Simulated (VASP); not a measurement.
Wanted: the native input for a VASP 6.6.1 run.

- Task: single point
- Functional: LDA
- Potentials or basis: VASP PAW LDA potentials, release 64 (H)
- Cutoff: 400 eV
- k mesh: 1 × 1 × 1
- Occupations: gaussian, width 0.01 eV
- Spin: no spin polarisation
- Dipole correction: no
- Further INCAR settings: ALGO = Normal; EDIFF = 1e-06; NBANDS = 8; NELMDL = -8

The structure of H2 lies in POSCAR:

```
H
1.0
    8.0000000000      0.0000000000      0.0000000000
    0.0000000000      8.0000000000      0.0000000000
    0.0000000000      0.0000000000      8.0000000000
H
2
Direct
    0.5000000000      0.5000000000      0.4500000000
    0.5000000000      0.5000000000      0.5500000000
```

One way to write it, as run:

INCAR

```
SYSTEM = H
PREC = Accurate
ENCUT = 400
EDIFF = 1E-6
ISMEAR = 0
SIGMA = 0.01
LREAL = .FALSE.
LASPH = .TRUE.
NELM = 120
ALGO = Normal
ISIF = 2
LWAVE = .FALSE.
LCHARG = .FALSE.
NBANDS = 8
GGA_COMPAT = .FALSE.
NELMDL = -8
```

KPOINTS

```
Automatic mesh
0
G
  1 1 1
  0 0 0
```

Potentials or basis: VASP PAW LDA potentials, release 64 (H).

Launch:

```console
$ cat potpaw_LDA.64/H/POTCAR > POTCAR
$ mpirun -np 1 vasp_gam > vasp.out
```

It gave:

```
Largest force                   : 0.954 eV/Å
Gap between the frontier levels : 9.71 eV
```

Wall time 8 s on 1 thread of AMD EPYC 7R43 64-Core Processor (Zen 3), on a shared host, peak memory 0.22 GiB.
